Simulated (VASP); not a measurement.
A run of VASP 6.6.1 is set up as follows.

The input INCAR:

```
SYSTEM = Mg
ALGO = Normal ; EDIFF = 1E-7
EDIFFG = -0.01 ; ENCUT = 600
GGA = PS ; GGA_COMPAT = .False.
IBRION = 2 ; ISIF = 3
ISMEAR = 1 ; LASPH = .True.
LCHARG = .False. ; LREAL = .False.
LWAVE = .False. ; NELM = 120
NELMIN = 4 ; NSW = 60
PREC = Accurate ; PSTRESS = 200.0
SIGMA = 0.1
```

KPOINTS

```
k-points
0
Gamma
  7 7 7
  0 0 0
```

Contents of POSCAR:

```
Mg
1.0
    0.0000000000      2.2650000000      2.2650000000
    2.2650000000      0.0000000000      2.2650000000
    2.2650000000      2.2650000000      0.0000000000
Mg
1
Direct
    0.0000000000      0.0000000000      0.0000000000
```

Potentials or basis: VASP PAW PBE potentials, release 64 (Mg).

Command:

```console
$ cat potpaw_PBE.64/Mg/POTCAR > POTCAR
$ mpirun -np 1 vasp_std > vasp.out
```

**Question.** Estimate the relaxed volume.

**Answer.** 16.82 Å³/atom.

**Question.** Predict the relaxed cell.

**Answer.** a = 2.876 Å, b = 2.876 Å, c = 2.876 Å, α = 60.00°, β = 60.00°, γ = 60.00°.

**Question.** Estimate the band gap on the k mesh.

**Answer.** Zero (bands 1 and 2 overlap by 1.02 eV).

The path:
```tsv
step	energy change (eV)	largest force (eV/Å)	pressure (GPa)	volume (Å³)
1	0.0000	0.0000	-0.94	23.24
2	0.7144	0.0000	40.50	14.45
3	0.2789	0.0000	19.81	16.85
4	0.2932	0.0000	20.53	16.73
5	0.2773	0.0000	19.73	16.86
6	0.2827	0.0000	20.00	16.82
```

Caveat: the cell is relaxed towards a set pressure, so the run minimises the enthalpy, not the energy; the volume moved by over 15 % at a fixed basis, so the end points are rough; the PAW data sets were made with another functional, which shifts forces and pressure a little.

Run time: the PBEsol cell relaxation behind this took 14 s on one MPI rank of Intel Xeon Platinum 8375C (Ice Lake). The host was shared with other jobs, which can slow a run.
